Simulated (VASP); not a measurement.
# BAs (P-6m2) in VASP: notebook

BAs is run at these levels: PBE; tasks: single point, relaxation of cell and atoms.

Everything below comes from runs of VASP 6.6.1. Logs are shortened: lines on timing, memory, paths and dates and some standing lists are left out, and cuts for length are marked.

### 1 The cell of the first run

The structure is hexagonal, space group P-6m2 (No. 187). The conventional cell has a = 3.195 Å, b = 3.195 Å, c = 2.898 Å, α = 90.00°, β = 90.00°, γ = 120.00°. B (site symmetry -6m2) has 6 As at 2.35 Å and 8 B at 2.90 to 3.19 Å within 3.2 Å. Within 3.2 Å of As (site symmetry -6m2) lie 6 B at 2.35 Å and 8 As at 2.90 to 3.19 Å.

The cell was generated, and may not be a known phase.

### 2 Single point, PBE

Contents of INCAR:

```
PREC = Accurate
ENCUT = 520
EDIFF = 1E-7
ISMEAR = 0
SIGMA = 0.1
LREAL = F
LASPH = T
NELM = 100
ALGO = Fast
ISIF = 2
LWAVE = F
LCHARG = F
GGA = PE
NBANDS = 11
```

Contents of KPOINTS:

```
Automatic mesh
0
Gamma
  24 24 18
```

Contents of POSCAR:

```
BAs
1.0
    3.1947857559      0.0000000000      0.0000000000
   -1.5973928780      2.7667656243      0.0000000000
    0.0000000000      0.0000000000      2.8978090980
B As
1 1
Direct
    0.6666666667      0.3333333333      0.5000000000
    0.0000000000      0.0000000000      0.0000000000
```

Potentials or basis: VASP PAW PBE potentials, release 64 (B, As).

Run with:

```sh
> cat potpaw_PBE.64/B/POTCAR potpaw_PBE.64/As/POTCAR > POTCAR
> mpirun -np 1 vasp_std > vasp.out
```

OUTCAR:

```text
PREC = Accurate
   ENCUT = 520
   EDIFF = 1E-7
   ISMEAR = 0
   LREAL = F
   LASPH = T
   NELM = 100
   ISIF = 2
   GGA = PE

 ion  position               nearest neighbor table
   1  0.667  0.333  0.500-   2 2.35   2 2.35   2 2.35   2 2.35   2 2.35   2 2.35
   2  0.000  0.000  0.000-   1 2.35   1 2.35   1 2.35   1 2.35   1 2.35   1 2.35

  LATTYP: Found a hexagonal cell.
 ALAT       =     3.1947857559
 C/A-ratio  =     0.9070433260

  Lattice vectors:

 A1 = (   3.1947857559,   0.0000000000,   0.0000000000)
 A2 = (  -1.5973928780,   2.7667656243,   0.0000000000)
 A3 = (   0.0000000000,   0.0000000000,   2.8978090980)

Analysis of symmetry for initial positions (statically):
=====================================================================
 Subroutine PRICEL returns:
 Original cell was already a primitive cell.

 Routine SETGRP: Setting up the symmetry group for a
 hexagonal supercell.

 Subroutine GETGRP returns: Found 12 space group operations
 (whereof 12 operations were pure point group operations)
 out of a pool of 24 trial point group operations.

The static configuration has the point symmetry D_3h.

Analysis of symmetry for dynamics (positions and initial velocities):
=====================================================================
 Subroutine PRICEL returns:
 Original cell was already a primitive cell.

 Routine SETGRP: Setting up the symmetry group for a
 hexagonal supercell.

 Subroutine GETGRP returns: Found 12 space group operations
 (whereof 12 operations were pure point group operations)
 out of a pool of 24 trial point group operations.

The dynamic configuration has the point symmetry D_3h.

 Subroutine INISYM returns: Found 12 space group operations
 (whereof 12 operations are pure point group operations),
 and found     1 'primitive' translations

----------------------------------------------------------------------------------------

                                     Primitive cell

  volume of cell :      25.6144

  direct lattice vectors                    reciprocal lattice vectors
     3.194785756  0.000000000  0.000000000     0.313010035  0.180716428  0.000000000
    -1.597392878  2.766765624  0.000000000     0.000000000  0.361432855  0.000000000
     0.000000000  0.000000000  2.897809098     0.000000000  0.000000000  0.345088295

  length of vectors
     3.194785756  3.194785756  2.897809098     0.361432855  0.361432855  0.345088295

  position of ions in fractional coordinates (direct lattice)
     0.666666667  0.333333333  0.500000000
     0.000000000  0.000000000  0.000000000

  ion indices of the primitive-cell ions
   primitive index   ion index
                 1           1
                 2           2

----------------------------------------------------------------------------------------

 KPOINTS: Automatic mesh

Automatic generation of k-mesh.
 Grid dimensions read from file:
 generate k-points for:   24   24   18

 Generating k-lattice:

  Cartesian coordinates                     Fractional coordinates (reciprocal lattice)
     0.013042085  0.007529851  0.000000000     0.041666667  0.000000000  0.000000000
     0.000000000  0.015059702  0.000000000     0.000000000  0.041666667  0.000000000
     0.000000000  0.000000000  0.019171572     0.000000000  0.000000000  0.055555556

  Length of vectors
     0.015059702  0.015059702  0.019171572

  Shift w.r.t. Gamma in fractional coordinates (k-lattice)
     0.000000000  0.000000000  0.000000000

 Subroutine IBZKPT returns following result:
 ===========================================

 Found    610 irreducible k-points:

 Following reciprocal coordinates:
            Coordinates               Weight
  0.000000  0.000000  0.000000      1.000000
  0.041667 -0.000000  0.000000      6.000000
  0.083333 -0.000000  0.000000      6.000000
  0.125000 -0.000000  0.000000      6.000000
  0.166667 -0.000000  0.000000      6.000000
  0.208333 -0.000000  0.000000      6.000000
[... 16 lines left out ...]
  0.416667  0.041667  0.000000     12.000000
  0.458333  0.041667  0.000000     12.000000
 [... further k-points ...]
   k-points           NKPTS =    610   k-points in BZ     NKDIM =    610   number of bands    NBANDS=     11
   number of dos      NEDOS =    301   number of ions     NIONS =      2
   total plane-waves  NPLWV =  13824
   dimension x,y,z NGX =    24 NGY =   24 NGZ =   24
   dimension x,y,z NGXF=    48 NGYF=   48 NGZF=   48
   ions per type =               1   1
   NGX,Y,Z   is equivalent  to a cutoff of  12.49, 12.49, 13.77 a.u.
   NGXF,Y,Z  is equivalent  to a cutoff of  24.98, 24.98, 27.54 a.u.
 SYSTEM =  unknown system
   PREC   = accura    normal or accurate (medium, high low for compatibility)
   ISTART =      0    job   : 0-new  1-cont  2-samecut
   ICHARG =      2    charge: 1-file 2-atom 10-const
   ISPIN  =      1    spin polarized calculation?
   LNONCOLLINEAR =      F non collinear calculations
   LSORBIT =      F    spin-orbit coupling
   LASPH  =      T    aspherical Exc in radial PAW
   ENCUT  =  520.0 eV  38.22 Ry    6.18 a.u.   5.94  5.94  5.39*2*pi/ulx,y,z
   NELM   =    100;   NELMIN=  2; NELMDL= -5     # of ELM steps
   EDIFF  = 0.1E-06   stopping-criterion for ELM
   LREAL  =      F    real-space projection
   EDIFFG = 0.1E-05   stopping-criterion for IOM
   NSW    =      0    number of steps for IOM
   IBRION =     -1    ionic relax: 0-MD 1-quasi-New 2-CG
   NFREE  =      0    steps in history (QN), initial steepest desc. (CG)
   ISIF   =      2    stress and relaxation
   ISYM   =      2    0-nonsym 1-usesym 2-fastsym
   POTIM  = 0.5000    time-step for ionic-motion
   TEBEG  =    0.0;   TEEND  =   0.0 temperature during run
   PSTRESS=    0.0 pullay stress
   NELECT =       8.0000    total number of electrons
   NUPDOWN=      -1.0000    fix difference up-down
   EMIN   =  10.00;   EMAX   =-10.00  energy-range for DOS
   EFERMI =   0.00;   METHOD = LEGACY
   ISMEAR =     0;   SIGMA  =   0.10  broadening in eV -4-tet -1-fermi 0-gaus
   EFERMI_NEDOS =   21; number of points for ismear=-14 and -15
   IALGO  =     68    algorithm
   IMIX   =      4    mixing-type and parameters
     AMIX     =   0.40;   BMIX     =  1.00
     AMIX_MAG =   1.60;   BMIX_MAG =  1.00
  volume/ion in A,a.u.               =      12.81        86.43
  Fermi-wavevector in a.u.,A,eV,Ry     =   1.110734  2.098984 16.785926  1.233731
  Thomas-Fermi vector in A             =   2.247289
   LORBIT       =      0    0 simple, 1 ext, 2 COOP (PROOUT), +10 PAW based schemes
   GGA     = PE    functional components
   LHFCALC =     F    Hartree Fock is set to
   AEXX    =    0.0000 exact exchange contribution
   IVDW    =     0    specifies the selected vdW correction
   LEPSILON=     F    determine dielectric tensor
   LRPA    =     F    only Hartree local field effects (RPA)
 non-spin polarized calculation
 RMM-DIIS sequential band-by-band and
 Gauss-broadening in eV      SIGMA  =   0.10
  energy-cutoff  :      520.00
  volume of cell :       25.61
 maximum number of plane-waves:       720
 NGX is ok and might be reduce to    24

 number of electron       8.0000000 magnetization

 Free energy of the ion-electron system (eV)
  ---------------------------------------------------
  ext. energy  EPLUGINS =         0.00000000
  ---------------------------------------------------
  free energy    TOTEN  =        -9.19718062 eV

  energy without entropy =       -9.19359091  energy(sigma->0) =       -9.19538577

 E-fermi :   6.8505     XC(G=0): -11.2148

 val. band max:        6.8490537347   @ k =   0.3750   0.0417   0.2778
 cond. band min:       6.8505903460   @ k =   0.2083   0.2083   0.5000
 fundamental gap:      0.0015366113
 Fermi energy:         6.8505053536

 k-point     1 :       0.0000    0.0000    0.0000
  band No.  band energies     occupation
      1      -8.8486      2.00000
      2       5.9731      2.00000
      3       6.5858      1.99982
      4       6.5858      1.99982
      5       8.5744      0.00000
      6      11.2485      0.00000
      7      11.2485      0.00000
      8      12.9829      0.00000
      9      17.2722      0.00000
     10      17.8871      0.00000
     11      23.3767      0.00000

 k-point     2 :       0.0417   -0.0000    0.0000
  band No.  band energies     occupation
      1      -8.8189      2.00000
      2       6.0022      2.00000
      3       6.2332      2.00000
      4       6.4996      2.00000
      5       8.7665      0.00000
      6      11.2098      0.00000
      7      11.3769      0.00000
      8      13.1119      0.00000
      9      17.4217      0.00000
     10      17.7831      0.00000
     11      23.3303      0.00000

 k-point     3 :       0.0833   -0.0000    0.0000
  band No.  band energies     occupation
      1      -8.7300      2.00000
      2       5.4516      2.00000
      3       6.0893      2.00000
      4       6.2685      2.00000
      5       9.0713      0.00000
      6      11.1223      0.00000
      7      11.7326      0.00000
      8      13.4942      0.00000
      9      17.4854      0.00000
     10      17.8181      0.00000
     11      23.2397      0.00000
[... 267 lines left out ...]
 k-point    23 :       0.4167    0.0417    0.0000
  band No.  band energies     occupation
      1      -6.0061      2.00000
      2      -2.0813      2.00000
      3       3.7679      2.00000
      4       8.3589      0.00000
      5       8.6788      0.00000
      6      12.2599      0.00000
      7      13.0861      0.00000
      8      15.6141      0.00000
      9      16.2054      0.00000
     10      21.6374      0.00000
     11      22.8496      0.00000

 k-point    24 :       0.4583    0.0417    0.0000
  band No.  band energies     occupation
      1      -5.7601      2.00000
      2      -2.4390      2.00000
      3       3.7087      2.00000
      4       8.3111      0.00000
      5       8.9020      0.00000
      6      11.9613      0.00000
      7      13.3307      0.00000
      8      15.3266      0.00000
      9      16.3286      0.00000
     10      22.2603      0.00000
     11      22.7686      0.00000

 [... further k-points ...]

------------------------ aborting loop because EDIFF is reached ----------------------------------------

  FORCE on cell =-STRESS in cart. coord.  units (eV):
  Direction    XX          YY          ZZ          XY          YZ          ZX
  --------------------------------------------------------------------------------------
  -------------------------------------------------------------------------------------
  Total        0.0460787      0.0460787      0.0535459     -0.0000000     -0.0000000      0.0000000
  in kB        2.8822185      2.8822185      3.3492939     -0.0000000     -0.0000000      0.0000000
  external PRESSURE =       3.0379103 kB  Pullay stress =       0.0000000 kB

 VOLUME and BASIS-vectors are now :
 -----------------------------------------------------------------------------
  energy-cutoff  :      520.00
  volume of cell :       25.61
      direct lattice vectors                 reciprocal lattice vectors
     3.194785756  0.000000000  0.000000000     0.313010035  0.180716428  0.000000000
    -1.597392878  2.766765624  0.000000000     0.000000000  0.361432855  0.000000000
     0.000000000  0.000000000  2.897809098     0.000000000  0.000000000  0.345088295

 POSITION                                       TOTAL-FORCE (eV/Angst)
 -----------------------------------------------------------------------------------
      1.59739      0.92226      1.44890        -0.000000      0.000000      0.000000
      0.00000      0.00000      0.00000         0.000000      0.000000      0.000000
 -----------------------------------------------------------------------------------
    total drift:                                0.000000     -0.000000      0.000000

  FREE ENERGIE OF THE ION-ELECTRON SYSTEM (eV)
  ---------------------------------------------------
  free  energy   TOTEN  =        -9.1971806228 eV

  energy  without entropy=       -9.1935909105  energy(sigma->0) =       -9.19538577
```

Run time: 3.5 min. Hardware: 1 thread of Oxide Virtual Turin-like, shared host; peak memory 0.26 GiB.

What came out:

| Quantity | Value |
| --- | --- |
| Free energy | -9.1972 eV |
| Pressure | 0.3 GPa |
| Band gap on the k mesh | zero (bands 4 and 5 overlap by 6.32 eV) |

### 3 Relaxation of cell and atoms, PBE

Contents of INCAR:

```
SYSTEM = BAs
PREC = Accurate ; ENCUT = 600
EDIFF = 1E-6 ; ISMEAR = 0
SIGMA = 0.1 ; LREAL = .False.
LASPH = .True. ; NELM = 60
ALGO = Fast ; ISIF = 3
LWAVE = .False. ; LCHARG = .False.
GGA = PE ; IBRION = 2
NSW = 100 ; EDIFFG = -0.01
```

Contents of KPOINTS:

```
Automatic mesh
0
Gamma
  24 24 18
  0 0 0
```

Contents of POSCAR:

```
BAs
1.0
    3.1160105200      0.0000000000      0.0000000000
   -1.5580052600      2.6985442700      0.0000000000
    0.0000000000      0.0000000000      3.0410719500
B As
1 1
Direct
    0.6666666700      0.3333333300      0.5000000000
    0.0000000000      0.0000000000      0.0000000000
```

Potentials or basis: VASP PAW PBE potentials, release 64 (B, As).

Run with:

```sh
> cat potpaw_PBE.64/B/POTCAR potpaw_PBE.64/As/POTCAR > POTCAR
> mpirun -np 1 vasp_std > vasp.out
```

It took 12 min on 1 thread of Oxide Virtual Turin-like, shared host; peak memory 0.29 GiB.

Results (log left out):

| Item | Value |
| --- | --- |
| Free energy | -9.1977 eV |
| Relaxed volume | 12.84 Å³/atom |
| Relaxed cell | a = 3.197 Å, b = 3.197 Å, c = 2.900 Å, α = 90.00°, β = 90.00°, γ = 120.00° |
| Space group after relaxing (to 0.1 Å) | P-6m2 (No. 187) |
| Energy gained by relaxing | 22.7 meV/atom |
| Ionic steps | 8 |
| Pressure after relaxing | 0.0 GPa |
| Band gap on the k mesh | zero (bands 4 and 5 overlap by 6.31 eV) |

Step by step:
```
step  energy change (eV)  largest force (eV/Å)  pressure (GPa)  volume (Å³)
   1              0.0000                0.0000           -0.85        25.57
   2             -0.0354                0.0000            1.12        25.30
   3             -0.0404                0.0000            2.81        25.11
   4             -0.0412                0.0000            2.31        25.16
   5             -0.0449                0.0000           -0.67        25.85
   6             -0.0453                0.0000            0.05        25.67
   7             -0.0453                0.0000            0.09        25.66
   8             -0.0453                0.0000            0.04        25.67
```

Final structure:
```cif
data_structure
_symmetry_space_group_name_H-M 'P 1'
_symmetry_Int_Tables_number 1
_cell_length_a 3.1971
_cell_length_b 3.1971
_cell_length_c 2.9000
_cell_angle_alpha 90.000
_cell_angle_beta 90.000
_cell_angle_gamma 120.000
_cell_volume 25.67
loop_
_atom_site_label
_atom_site_type_symbol
_atom_site_fract_x
_atom_site_fract_y
_atom_site_fract_z
_atom_site_occupancy
B1 B 0.66667 0.33333 0.50000 1
As1 As 0.00000 0.00000 0.00000 1
```

Levels at points of the mesh, in eV from the Fermi level:
```
           k point  band 2  band 3  band 4  band 5  band 6  band 7
(0.00, 0.00, 0.00)   -0.88   -0.26   -0.26    1.70    4.39    4.39
(0.50, 0.00, 0.00)   -9.34   -2.92    1.20    2.06    5.07    6.49
(0.00, 0.00, 0.50)  -10.02    2.88    2.88    3.65    3.65    4.95
(0.50, 0.00, 0.50)   -6.91   -6.06   -4.47    1.29    1.35    4.54
```
